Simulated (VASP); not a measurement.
A run of VASP 6.6.1 is set up as follows.

INCAR

```
SYSTEM = LiNbO3
ALGO = Normal ; EDIFF = 1E-6
ENCUT = 520 ; GGA = PS
ISIF = 2 ; ISMEAR = 0
LASPH = .True. ; LCHARG = .False.
LREAL = .False. ; LWAVE = .False.
NBANDS = 45 ; NELM = 80
PREC = Accurate ; SIGMA = 0.02
```

Contents of KPOINTS:

```
k-points
0
Gamma
  6 6 6
  0 0 0
```

Contents of POSCAR:

```
LiNbO3
1.0
    2.5975988593      1.4997244007      4.7274726685
   -2.5975988593      1.4997244007      4.7274726685
    0.0000000000     -2.9994488014      4.7274726685
Li Nb O
2 2 6
Direct
    0.3567353743      0.3567353743      0.3567353743
    0.6432646257      0.6432646257      0.6432646257
    0.1444761263      0.1444761263      0.1444761263
    0.8555238737      0.8555238737      0.8555238737
    0.5610633376      0.9568814085      0.2156838006
    0.2156838006      0.5610633376      0.9568814085
    0.9568814085      0.2156838006      0.5610633376
    0.4389366624      0.0431185915      0.7843161994
    0.7843161994      0.4389366624      0.0431185915
    0.0431185915      0.7843161994      0.4389366624
```

Potentials or basis: VASP PAW PBE potentials, release 64 (Li_sv, Nb_sv, O).

Command:

```sh
$ cat potpaw_PBE.64/Li_sv/POTCAR potpaw_PBE.64/Nb_sv/POTCAR potpaw_PBE.64/O/POTCAR > POTCAR
$ mpirun -np 1 vasp_std > vasp.out
```

(1) Predict the band gap on the k mesh.

(2) Predict the largest force.

## Answers

(1) 3.96 eV, indirect (least direct gap 3.97 eV).

(2) 0.020 eV/Å.

Caveat: the PAW data sets were made with another functional, which shifts forces and pressure a little.

Timing: the PBEsol single point behind this (10 atoms in its input) took 8.6 min (wall time) on one MPI rank of Intel Xeon Platinum 8259CL (Skylake/Cascade Lake). The host was shared with other jobs.
